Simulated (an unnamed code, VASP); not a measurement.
**One calculation of Al3Cu, two programs**

```
CELL_PARAMETERS angstrom
2.77841 0.00000 0.00000
0.00000 2.77841 0.00000
0.00000 0.00000 7.51340
ATOMIC_POSITIONS crystal
Al 0.00000 0.00000 0.50000
Al 0.50000 0.50000 0.22612
Al 0.50000 0.50000 0.77388
Cu 0.00000 0.00000 0.00000
```

Alike in both runs: task single point; functional r2SCAN; k mesh 16 × 16 × 6; occupations gaussian, width 0.02 eV; no spin polarisation.

|  | VASP | unnamed code |
| --- | --- | --- |
| version | VASP 6.6.1 | unnamed code |
| potentials or method | VASP PAW PBE potentials, release 64 (Al, Cu) | scalar-relativistic, plane waves, PAW |
| plane-wave cutoff (eV) | 520 | 500 |
| valence electrons in the cell | 20 | 28 |

```tsv
	VASP	unnamed code	unnamed code less VASP
gap on the k mesh at the Fermi level (eV)	none	none	-
pressure (GPa)	0.3	0.5	+0.19
traceless stress, the component that is largest in VASP (GPa)	1.03	1.02	-0.005
rms of the force components (eV/Å)	0.059	0.067	+0.0075
```

VASP's potentials were made for PBE, not for r2SCAN. Atom by atom the forces differ by 0.007 eV/Å (rms over components). A gap of «none» marks a metal or a gap that the smearing closes. The functional is the same, so the differences come from potentials, cutoffs and numerics. VASP's potentials hold 20 valence electrons a cell and the unnamed code's 28, so a difference there can come from the potentials and not from the codes.

Time and hardware:

|  | VASP | unnamed code |
| --- | --- | --- |
| wall time | not given | 50 s |
| run on | 1 core | 1 thread |
| processor | Intel Xeon Platinum 8259CL (Skylake/Cascade Lake) | AMD EPYC (Zen 3) |
| launch command | `mpirun -np 1 vasp_std > vasp.out` | `dft run input.yaml --threads 1 --pin off --max-ram 2560MiB --backend cpu --events-out ev --progress --plain --runs-dir out` |

Each run was timed once on a host shared with other jobs, which can slow it. A time includes anything else that the run computed. The unnamed code was a development build. These times show the scale of the cost.
